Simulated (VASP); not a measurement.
A run of VASP 6.6.1:

Contents of INCAR:

```
SYSTEM = ZnO
  PREC = Accurate
  ENCUT = 520
  EDIFF = 1E-6
  ISMEAR = -1
  SIGMA = 0.05
  LREAL = .False.
  LASPH = .True.
  NELM = 100
  ALGO = Normal
  ISIF = 2
  LWAVE = .False.
  LCHARG = .False.
  GGA = CA
  NBANDS = 26
```

The input KPOINTS:

```
regular mesh
0
Gamma
  12 12 7
  0 0 0
```

File POSCAR:

```
ZnO
1.0
    3.2373510235      0.0000000000      0.0000000000
   -1.6186755117      2.8036282273      0.0000000000
    0.0000000000      0.0000000000      5.2220613000
Zn O
2 2
Direct
    0.6666666700      0.3333333300      0.5197412263
    0.3333333300      0.6666666700      0.0005917000
    0.6666666700      0.3333333300      0.8797183000
    0.3333333300      0.6666666700      0.3797183000
```

Potentials or basis: VASP PAW LDA potentials, release 64 (Zn, O).

Run with:

```bash
$ cat potpaw_LDA.64/Zn/POTCAR potpaw_LDA.64/O/POTCAR > POTCAR
$ mpirun -np 1 vasp_std > vasp.out
```

Hardware: 1 thread of Intel Xeon 6975P-C (shared host).

Q: Estimate the wall time of this run.

A: Run time: 72 s on 1 thread of Intel Xeon 6975P-C, on a shared host, peak memory 0.23 GiB. Counts: scf iterations 14, k points 112.
